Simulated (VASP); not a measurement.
# PtS2 (P-3m1) in VASP: single point with HSE06

Aim: the single point of PtS2 with HSE06.

Program: VASP 6.6.1. These are calculated values, not measurements. Logs are shortened: lines on timing, memory, paths and dates and some standing lists are left out, and cuts for length are marked.

## 1. The cell of the first run

It takes space group P-3m1 (No. 164, trigonal). The conventional cell has a = 3.365 Å, b = 3.365 Å, c = 4.852 Å, α = 90.00°, β = 90.00°, γ = 120.00°. Pt (site symmetry -3m) has 6 S at 2.34 Å within 3.1 Å. Within 3.1 Å of S (site symmetry 3m) lie 3 Pt at 2.34 Å and 3 S at 2.97 Å.

## 2. Single point, HSE06 (strain -5.3%)

Input file POSCAR:

```
PtS2
1.0
    3.3646902789      0.0000000000      0.0000000000
   -1.6823451394      2.9139072574      0.0000000000
    0.0000000000      0.0000000000      4.8518328964
Pt S
1 2
Direct
    0.0000000000      0.0000000000      0.0000000000
    0.3333333333      0.6666666667      0.2689619839
    0.6666666667      0.3333333333      0.7310380161
```

Input file INCAR.step1:

```
PREC = Accurate ; ENCUT = 520
EDIFF = 1E-5 ; ISMEAR = 0
SIGMA = 0.01 ; LREAL = F
LASPH = T ; NELM = 80
ALGO = Normal ; ISIF = 2
LWAVE = T ; LCHARG = F
NBANDS = 18 ; GGA = PE
```

Input file INCAR.step2:

```
PREC = Accurate ; ENCUT = 520
EDIFF = 1E-6 ; ISMEAR = 0
SIGMA = 0.01 ; LREAL = F
LASPH = T ; NELM = 80
ALGO = Normal ; ISIF = 2
LWAVE = F ; LCHARG = F
GGA = PE ; LHFCALC = T
HFSCREEN = 0.2079 ; PRECFOCK = Normal
NBANDS = 18 ; ISTART = 1
```

Input file KPOINTS:

```
Automatic mesh
0
Gamma
  6 6 4
```

Potentials or basis: VASP PAW PBE potentials, release 64 (Pt, S).

Command:

```console
> cat potpaw_PBE.64/Pt/POTCAR potpaw_PBE.64/S/POTCAR > POTCAR
> cp INCAR.step1 INCAR
> mpirun -np 1 vasp_std > vasp.out
> cp INCAR.step2 INCAR
> mpirun -np 1 vasp_std > vasp.out
```

OUTCAR:

```text
PREC = Accurate
   ENCUT = 520
   EDIFF = 1E-6
   ISMEAR = 0
   LREAL = F
   LASPH = T
   NELM = 80
   ISIF = 2
   GGA = PE
   LHFCALC = T
   HFSCREEN = 0.2079
   PRECFOCK = Normal
   ISTART = 1

 ion  position               nearest neighbor table
   1  0.000  0.000  0.000-   2 2.34   3 2.34   2 2.34   3 2.34   3 2.34   2 2.34
   2  0.333  0.667  0.269-   1 2.34   1 2.34   1 2.34
   3  0.667  0.333  0.731-   1 2.34   1 2.34   1 2.34

  LATTYP: Found a hexagonal cell.
 ALAT       =     3.3646902789
 C/A-ratio  =     1.4419849954

  Lattice vectors:

 A1 = (   3.3646902789,   0.0000000000,   0.0000000000)
 A2 = (  -1.6823451394,   2.9139072574,   0.0000000000)
 A3 = (   0.0000000000,   0.0000000000,   4.8518328964)

Analysis of symmetry for initial positions (statically):
=====================================================================
 Subroutine PRICEL returns:
 Original cell was already a primitive cell.

 Routine SETGRP: Setting up the symmetry group for a
 hexagonal supercell.

 Subroutine GETGRP returns: Found 12 space group operations
 (whereof 12 operations were pure point group operations)
 out of a pool of 24 trial point group operations.

The static configuration has the point symmetry D_3d.

Analysis of symmetry for dynamics (positions and initial velocities):
=====================================================================
 Subroutine PRICEL returns:
 Original cell was already a primitive cell.

 Routine SETGRP: Setting up the symmetry group for a
 hexagonal supercell.

 Subroutine GETGRP returns: Found 12 space group operations
 (whereof 12 operations were pure point group operations)
 out of a pool of 24 trial point group operations.

The dynamic configuration has the point symmetry D_3d.

 Subroutine INISYM returns: Found 12 space group operations
 (whereof 12 operations are pure point group operations),
 and found     1 'primitive' translations

----------------------------------------------------------------------------------------

                                     Primitive cell

  volume of cell :      47.5693

  direct lattice vectors                    reciprocal lattice vectors
     3.364690279  0.000000000  0.000000000     0.297204175  0.171590911  0.000000000
    -1.682345139  2.913907257  0.000000000     0.000000000  0.343181821  0.000000000
     0.000000000  0.000000000  4.851832896     0.000000000  0.000000000  0.206107675

  length of vectors
     3.364690279  3.364690279  4.851832896     0.343181821  0.343181821  0.206107675

  position of ions in fractional coordinates (direct lattice)
     0.000000000  0.000000000  0.000000000
     0.333333333  0.666666667  0.268961984
     0.666666667  0.333333333  0.731038016

  ion indices of the primitive-cell ions
   primitive index   ion index
                 1           1
                 2           2
                 3           3

----------------------------------------------------------------------------------------

 KPOINTS: Automatic mesh

Automatic generation of k-mesh.
 Grid dimensions read from file:
 generate k-points for:    6    6    4

 Generating k-lattice:

  Cartesian coordinates                     Fractional coordinates (reciprocal lattice)
     0.049534029  0.028598485  0.000000000     0.166666667  0.000000000  0.000000000
     0.000000000  0.057196970  0.000000000     0.000000000  0.166666667  0.000000000
     0.000000000  0.000000000  0.051526919     0.000000000  0.000000000  0.250000000

  Length of vectors
     0.057196970  0.057196970  0.051526919

  Shift w.r.t. Gamma in fractional coordinates (k-lattice)
     0.000000000  0.000000000  0.000000000

 Subroutine IBZKPT returns following result:
 ===========================================

 Found     24 irreducible k-points:

 Following reciprocal coordinates:
            Coordinates               Weight
  0.000000  0.000000  0.000000      1.000000
  0.166667 -0.000000  0.000000      6.000000
  0.333333  0.000000  0.000000      6.000000
  0.500000 -0.000000  0.000000      3.000000
  0.166667  0.166667  0.000000      6.000000
  0.333333  0.166667  0.000000     12.000000
[... 16 lines left out ...]
  0.333333  0.166667  0.500000     12.000000
  0.333333  0.333333  0.500000      2.000000
   k-points           NKPTS =     24   k-points in BZ     NKDIM =    144   number of bands    NBANDS=     18
   number of dos      NEDOS =    301   number of ions     NIONS =      3
   total plane-waves  NPLWV =  28224
   dimension x,y,z NGX =    28 NGY =   28 NGZ =   36
   dimension x,y,z NGXF=    56 NGYF=   56 NGZF=   72
   ions per type =               1   2
   NGX,Y,Z   is equivalent  to a cutoff of  13.83, 13.83, 12.34 a.u.
   NGXF,Y,Z  is equivalent  to a cutoff of  27.67, 27.67, 24.67 a.u.
 SYSTEM =  unknown system
   PREC   = accura    normal or accurate (medium, high low for compatibility)
   ISTART =      1    job   : 0-new  1-cont  2-samecut
   ICHARG =      0    charge: 1-file 2-atom 10-const
   ISPIN  =      1    spin polarized calculation?
   LNONCOLLINEAR =      F non collinear calculations
   LSORBIT =      F    spin-orbit coupling
   LASPH  =      T    aspherical Exc in radial PAW
   ENCUT  =  520.0 eV  38.22 Ry    6.18 a.u.   6.26  6.26  9.02*2*pi/ulx,y,z
   NELM   =     80;   NELMIN=  2; NELMDL=  0     # of ELM steps
   EDIFF  = 0.1E-05   stopping-criterion for ELM
   LREAL  =      F    real-space projection
   EDIFFG = 0.1E-04   stopping-criterion for IOM
   NSW    =      0    number of steps for IOM
   IBRION =     -1    ionic relax: 0-MD 1-quasi-New 2-CG
   NFREE  =      0    steps in history (QN), initial steepest desc. (CG)
   ISIF   =      2    stress and relaxation
   ISYM   =      3    0-nonsym 1-usesym 2-fastsym
   POTIM  = 0.5000    time-step for ionic-motion
   TEBEG  =    0.0;   TEEND  =   0.0 temperature during run
   PSTRESS=    0.0 pullay stress
   NELECT =      22.0000    total number of electrons
   NUPDOWN=      -1.0000    fix difference up-down
   EMIN   =  10.00;   EMAX   =-10.00  energy-range for DOS
   EFERMI =   0.00;   METHOD = LEGACY
   ISMEAR =     0;   SIGMA  =   0.01  broadening in eV -4-tet -1-fermi 0-gaus
   EFERMI_NEDOS =   21; number of points for ismear=-14 and -15
   IALGO  =     38    algorithm
   IMIX   =      1    mixing-type and parameters
     AMIX     =   0.40;   BMIX     =  1.00
     AMIX_MAG =   1.60;   BMIX_MAG =  1.00
  volume/ion in A,a.u.               =      15.86       107.00
  Fermi-wavevector in a.u.,A,eV,Ry     =   1.266019  2.392429 21.807469  1.602804
  Thomas-Fermi vector in A             =   2.399242
   LORBIT       =      0    0 simple, 1 ext, 2 COOP (PROOUT), +10 PAW based schemes
   GGA     = PE    functional components
   LHFCALC =     T    Hartree Fock is set to
   PRECFOCK=normal    Normal, Fast or Accurate (Low or Medium for compatibility)
   ENCUT4O =  -1.0   cutoff for four orbital integrals eV
   NKREDX  =     1    reduce k-point grid by
   NKREDY  =     1    reduce k-point grid by
   NKREDZ  =     1    reduce k-point grid by
   AEXX    =    0.2500 exact exchange contribution
   HFSCREEN=    0.2079 screening length (either q_TF or 0.3 A-1)
   HFSCREENC=   0.2079 screening length for correlation (either q_TF or 0.3 A-1)
   ENCUTFOCK=  -1.0 apply spherical cutoff to Coloumb kernel
   IVDW    =     0    specifies the selected vdW correction
   LEPSILON=     F    determine dielectric tensor
   LRPA    =     F    only Hartree local field effects (RPA)
 non-spin polarized calculation
 Gauss-broadening in eV      SIGMA  =   0.01
  energy-cutoff  :      520.00
  volume of cell :       47.57
 maximum number of plane-waves:      1302
 NGX is ok and might be reduce to    28

 number of electron      22.0000001 magnetization

 Free energy of the ion-electron system (eV)
  ---------------------------------------------------
  ext. energy  EPLUGINS =         0.00000000
  ---------------------------------------------------
  free energy    TOTEN  =       -18.19114466 eV

  energy without entropy =      -18.19114466  energy(sigma->0) =      -18.19114466

 E-fermi :   8.9457     XC(G=0):  -9.4558

 val. band max:        8.8588912906   @ k =   0.0000   0.0000   0.0000
 cond. band min:       9.6088242414   @ k =   0.3333   0.3333   0.0000
 fundamental gap:      0.7499329508
 Fermi energy:         8.9456832404

 k-point     1 :       0.0000    0.0000    0.0000
  band No.  band energies     occupation
      1      -9.4676      2.00000
      2      -5.6727      2.00000
      3      -0.8263      2.00000
      4       0.7935      2.00000
      5       0.7935      2.00000
      6       3.3834      2.00000
[... 10 lines left out ...]
     17      17.6087      0.00000
     18      23.2235      0.00000

 k-point     2 :       0.1667   -0.0000    0.0000
  band No.  band energies     occupation
      1      -9.0238      2.00000
      2      -5.8551      2.00000
      3      -0.3236      2.00000
      4       0.9691      2.00000
      5       1.0599      2.00000
      6       2.8764      2.00000
[... 10 lines left out ...]
     17      18.7989      0.00000
     18      19.4977      0.00000

 k-point     3 :       0.3333    0.0000    0.0000
  band No.  band energies     occupation
      1      -7.8863      2.00000
      2      -6.2397      2.00000
      3       0.4246      2.00000
      4       0.9584      2.00000
      5       1.4090      2.00000
      6       2.2182      2.00000
[... 10 lines left out ...]
     17      18.0634      0.00000
     18      19.7367      0.00000

 k-point     4 :       0.5000   -0.0000    0.0000
  band No.  band energies     occupation
      1      -6.8810      2.00000
      2      -6.6646      2.00000
      3      -0.6382      2.00000
      4       1.4096      2.00000
      5       1.4749      2.00000
      6       3.3455      2.00000
[... 10 lines left out ...]
     17      17.1810      0.00000
     18      21.1797      0.00000

 k-point     5 :       0.1667    0.1667    0.0000
  band No.  band energies     occupation
      1      -8.2251      2.00000
      2      -6.1211      2.00000
      3       0.5041      2.00000
      4       1.1217      2.00000
      5       1.2978      2.00000
      6       2.1660      2.00000
[... 10 lines left out ...]
     17      19.0294      0.00000
     18      19.0458      0.00000

 k-point     6 :       0.3333    0.1667    0.0000
  band No.  band energies     occupation
      1      -7.0810      2.00000
      2      -6.4459      2.00000
      3      -0.0328      2.00000
      4       0.9221      2.00000
      5       1.6730      2.00000
      6       2.2425      2.00000
[... 10 lines left out ...]
     17      19.2568      0.00000
     18      20.0254      0.00000

 k-point     7 :       0.3333    0.3333    0.0000
  band No.  band energies     occupation
      1      -6.5591      2.00000
      2      -6.5591      2.00000
      3       0.2637      2.00000
      4       0.6834      2.00000
      5       0.6834      2.00000
      6       2.5639      2.00000
[... 10 lines left out ...]
     17      18.6998      0.00000
     18      21.2220      0.00000

 k-point     8 :       0.0000    0.0000    0.2500
  band No.  band energies     occupation
      1      -9.1395      2.00000
      2      -6.5343      2.00000
      3       0.2302      2.00000
      4       0.8244      2.00000
      5       0.8244      2.00000
      6       3.3565      2.00000
[... 10 lines left out ...]
     17      17.6034      0.00000
     18      20.9778      0.00000
[... 229 lines left out ...]
     17      18.6022      0.00000
     18      18.7705      0.00000

 k-point    20 :       0.3333    0.0000    0.5000
  band No.  band energies     occupation
      1      -7.3468      2.00000
      2      -6.8362      2.00000
      3      -0.1262      2.00000
      4       0.7968      2.00000
      5       1.2187      2.00000
      6       2.4342      2.00000
[... 10 lines left out ...]
     17      19.9282      0.00000
     18      20.4910      0.00000

 k-point    21 :       0.5000   -0.0000    0.5000
  band No.  band energies     occupation
      1      -7.2149      2.00000
      2      -6.0921      2.00000
      3      -0.9660      2.00000
      4       1.1198      2.00000
      5       1.2155      2.00000
      6       2.1136      2.00000
[... 10 lines left out ...]
     17      20.4166      0.00000
     18      20.5372      0.00000

 k-point    22 :       0.1667    0.1667    0.5000
  band No.  band energies     occupation
      1      -7.3447      2.00000
      2      -7.2225      2.00000
      3       0.0611      2.00000
      4       0.8137      2.00000
      5       1.9953      2.00000
      6       2.3151      2.00000
[... 10 lines left out ...]
     17      18.5002      0.00000
     18      19.4094      0.00000

 k-point    23 :       0.3333    0.1667    0.5000
  band No.  band energies     occupation
      1      -7.0256      2.00000
      2      -6.4025      2.00000
      3      -0.3169      2.00000
      4       0.5392      2.00000
      5       1.7300      2.00000
      6       2.4330      2.00000
[... 10 lines left out ...]
     17      18.6479      0.00000
     18      20.1866      0.00000

 k-point    24 :       0.3333    0.3333    0.5000
  band No.  band energies     occupation
      1      -6.5504      2.00000
      2      -6.5504      2.00000
      3       0.4615      2.00000
      4       0.4615      2.00000
      5       1.2650      2.00000
      6       3.0683      2.00000
[... 10 lines left out ...]
     17      17.5640      0.00000
     18      20.0363      0.00000

------------------------ aborting loop because EDIFF is reached ----------------------------------------

  FORCE on cell =-STRESS in cart. coord.  units (eV):
  Direction    XX          YY          ZZ          XY          YZ          ZX
  --------------------------------------------------------------------------------------
  -------------------------------------------------------------------------------------
  Total        5.9163962      5.9163962      1.8970020      0.0000000      0.0000000     -0.0000000
  in kB      199.2696604    199.2696604     63.8927710      0.0000000      0.0000000     -0.0000000
  external PRESSURE =     154.1440306 kB  Pullay stress =       0.0000000 kB

 VOLUME and BASIS-vectors are now :
 -----------------------------------------------------------------------------
  energy-cutoff  :      520.00
  volume of cell :       47.57
      direct lattice vectors                 reciprocal lattice vectors
     3.364690279  0.000000000  0.000000000     0.297204175  0.171590911  0.000000000
    -1.682345139  2.913907257  0.000000000     0.000000000  0.343181821  0.000000000
     0.000000000  0.000000000  4.851832896     0.000000000  0.000000000  0.206107675

 POSITION                                       TOTAL-FORCE (eV/Angst)
 -----------------------------------------------------------------------------------
      0.00000      0.00000      0.00000         0.000000      0.000000      0.000000
     -0.00000      1.94260      1.30496         0.000000     -0.000000     -0.438750
      1.68235      0.97130      3.54687        -0.000000      0.000000      0.438750
 -----------------------------------------------------------------------------------
    total drift:                               -0.000006      0.000005     -0.000000

  FREE ENERGIE OF THE ION-ELECTRON SYSTEM (eV)
  ---------------------------------------------------
  free  energy   TOTEN  =       -18.1911446568 eV

  energy  without entropy=      -18.1911446568  energy(sigma->0) =      -18.19114466
```

It took 89 min on 1 thread of Oxide Virtual Turin-like, shared host; peak memory 0.27 GiB.

Results:

```yaml
Free_energy: -18.1911 eV
Pressure: 15.4 GPa
Largest_force: 0.439 eV/Å
Band_gap_on_the_k_mesh: 0.75 eV (least direct gap 1.59 eV)
```

Forces in eV/Å, atoms in the order of the input:
```
Pt   0.000  0.000  0.000
S    0.000  0.000 -0.439
S    0.000  0.000  0.439
```

Caveat: the cell differs from its parent crystal (strain -5.3%); the stress differs along the axes, from 6 to 20 GPa; the PAW data sets were made with another functional, which shifts forces and pressure a little; spin-orbit coupling is left out, which moves the levels of the heavy elements. A k mesh can miss the band edges.
